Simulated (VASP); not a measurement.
A run of VASP 6.6.1 is set up as follows.

The input INCAR:

```
ALGO     = Normal         # electronic algorithm
EDIFF    = 1E-6           # SCF threshold, eV
ENCUT    = 500            # plane-wave cutoff, eV
GGA      = PE             # functional
GGA_COMPAT= False        
ISIF     = 2              # what is computed and relaxed
ISMEAR   = 0              # smearing method
LASPH    = True           # aspherical terms in the spheres
LCHARG   = False          # write CHGCAR
LREAL    = False          # projectors in reciprocal space
LWAVE    = False          # write WAVECAR
NBANDS   = 33             # bands
NELM     = 120            # most SCF steps
PREC     = Accurate       # precision mode
SIGMA    = 0.2            # smearing width, eV
```

File KPOINTS:

```
k-points
0
Gamma
  4 4 4
```

The input POSCAR:

```
Ti2SnTe2
1.0
   -2.9621272052      2.9621272052      5.1985275533
    2.9621272052     -2.9621272052      5.1985275533
    2.9621272052      2.9621272052     -5.1985275533
Ti Sn Te
2 1 2
Direct
    0.7500000000      0.2500000000      0.5000000000
    0.2500000000      0.7500000000      0.5000000000
    0.5000000000      0.5000000000      0.0000000000
    0.5000000000      0.0000000000      0.5000000000
    0.0000000000      0.5000000000      0.5000000000
```

Potentials or basis: VASP PAW PBE potentials, release 64 (Ti_sv, Sn_d, Te).

Run with:

```bash
$ cat potpaw_PBE.64/Ti_sv/POTCAR potpaw_PBE.64/Sn_d/POTCAR potpaw_PBE.64/Te/POTCAR > POTCAR
$ mpirun -np 1 vasp_std > vasp.out
```

Task: Predict the band gap on the k mesh.

Result: Zero (bands 25 and 26 overlap by 0.19 eV).

Task: What does it give for the pressure?

Result: 0.3 GPa.

Stress tensor (GPa, compression positive):
```
0.24 0.00 0.00
0.00 0.24 0.00
0.00 0.00 0.39
```

Caveat: spin-orbit coupling is left out, which moves the levels of the heavy elements.

Time and hardware: the PBE single point behind this (5 atoms in its input) took 2 min of wall time on one MPI rank of Intel Xeon 8481C. The host was shared, so the time is rough.
